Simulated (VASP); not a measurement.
A run of VASP 6.6.1 is set up as follows.

The input INCAR:

```
PREC     = Accurate       # precision mode
ENCUT    = 520            # plane-wave cutoff, eV
EDIFF    = 1E-6           # SCF threshold, eV
ISMEAR   = -1             # smearing method
SIGMA    = 0.01           # smearing width, eV
LREAL    = Auto         
LASPH    = True           # aspherical terms in the spheres
NELM     = 120            # most SCF steps
ALGO     = Normal         # electronic algorithm
ISIF     = 2              # what is computed and relaxed
LWAVE    = False          # write WAVECAR
LCHARG   = False          # write CHGCAR
NBANDS   = 90             # bands
NELECT   = 136.0        
GGA_COMPAT= False
```

The input KPOINTS:

```
Automatic mesh
0
Gamma
  1 1 1
  0.25 0.25 0.25
```

The input POSCAR:

```
GeB16N15
1.0
   -3.6241103844      3.6241103844     -3.6241103844
    3.6241103844      3.6241103844      3.6241103844
    3.6241103844     -3.6241103844     -3.6241103844
B N Ge
16 15 1
Direct
    0.0048388506      0.0080765365     -0.0008746048
   -0.0038607564      0.2510553237      0.7530013324
   -0.0038460987      0.5033615013      0.5007394955
    0.0048710905      0.7494840261      0.2577058612
    0.2478839384     -0.0074849935      0.7437737152
    0.1888262440      0.2511442891      0.5007694495
    0.2478351334      0.4941265677      0.2421264769
    0.2553302837      0.7531057005      0.0027884687
    0.4909603436     -0.0472482220      0.5007237254
    0.4908731910      0.2510927756      0.2023905138
    0.5064416752      0.5096902456      0.0023619926
    0.5064348545      0.7527265736      0.7593439226
    0.7438925021     -0.0012082215      0.2484768391
    0.7533000286      0.2510723360     -0.0013031055
    0.7892018820      0.5494799843      0.7991139989
    0.7533345853      0.7490613051      0.5007347273
    0.0040361659      0.0024228970      0.2520779463
    0.0022659520      0.2510838478     -0.0009333142
    0.0105331675      0.5061501750      0.7558077008
    0.0023015879      0.7494473171      0.5007459893
    0.2444097055     -0.0046644544     -0.0161330830
    0.2526443481      0.2510901720      0.7494277356
    0.2525918109      0.4998244609      0.5007482448
    0.2443875613      0.7341568248      0.2449174400
    0.5001917820     -0.0100098007      0.7565452422
    0.5001743485      0.5068781810      0.2396370460
    0.5039368010      0.7527510125      0.0024177771
    0.7555432158     -0.0040837795      0.5007383876
    0.7555007818      0.2510864236      0.2456349964
    0.7612817449      0.5122174241      0.0176187847
    0.7612716484      0.7679676968      0.7618442385
    0.5188411740      0.2510535573      0.5007360584
```

Potentials or basis: VASP PAW LDA potentials, release 64 (B, N, Ge_d).

Command:

```bash
$ cat potpaw_LDA.64/B/POTCAR potpaw_LDA.64/N/POTCAR potpaw_LDA.64/Ge_d/POTCAR > POTCAR
$ mpirun -np 1 vasp_std > vasp.out
```

Q: What does it give for the largest force?

A: 0.070 eV/Å.

Forces in eV/Å, atoms in the order of the input:
```
B   -0.001 -0.021  0.004
B    0.000  0.000 -0.013
B    0.001  0.017  0.004
B    0.003 -0.010  0.020
B    0.021 -0.007  0.001
B   -0.034  0.037 -0.031
B    0.020 -0.002 -0.002
B   -0.014 -0.008  0.015
B    0.016  0.038  0.014
B    0.015 -0.015 -0.046
B    0.004 -0.021 -0.002
B    0.003  0.000  0.021
B   -0.012  0.002  0.001
B    0.012 -0.009 -0.013
B   -0.049 -0.018  0.014
B    0.007  0.011  0.008
N    0.034 -0.009  0.013
N   -0.002  0.002 -0.002
N    0.029 -0.010  0.010
N   -0.005 -0.001 -0.002
N    0.013  0.031 -0.009
N    0.011 -0.007  0.031
N    0.006 -0.033  0.007
N    0.026  0.016 -0.036
N   -0.038  0.015  0.022
N   -0.036 -0.020 -0.012
N   -0.003  0.003  0.000
N    0.016 -0.026  0.016
N    0.012 -0.013  0.027
N   -0.009  0.032  0.014
N   -0.008 -0.016 -0.034
Ge  -0.039  0.043 -0.039
```

Caveat: the k points lie up to 1.23 Å⁻¹ apart, too coarse for converged energies, forces and pressures; the cell carries a net charge on a neutralising background, which shifts energy and pressure.

Run time: the LDA single point behind this (32 atoms in its input) took 1.7 min of wall time on one MPI rank of Intel Xeon 8259CL. The host was shared, so the time is rough.
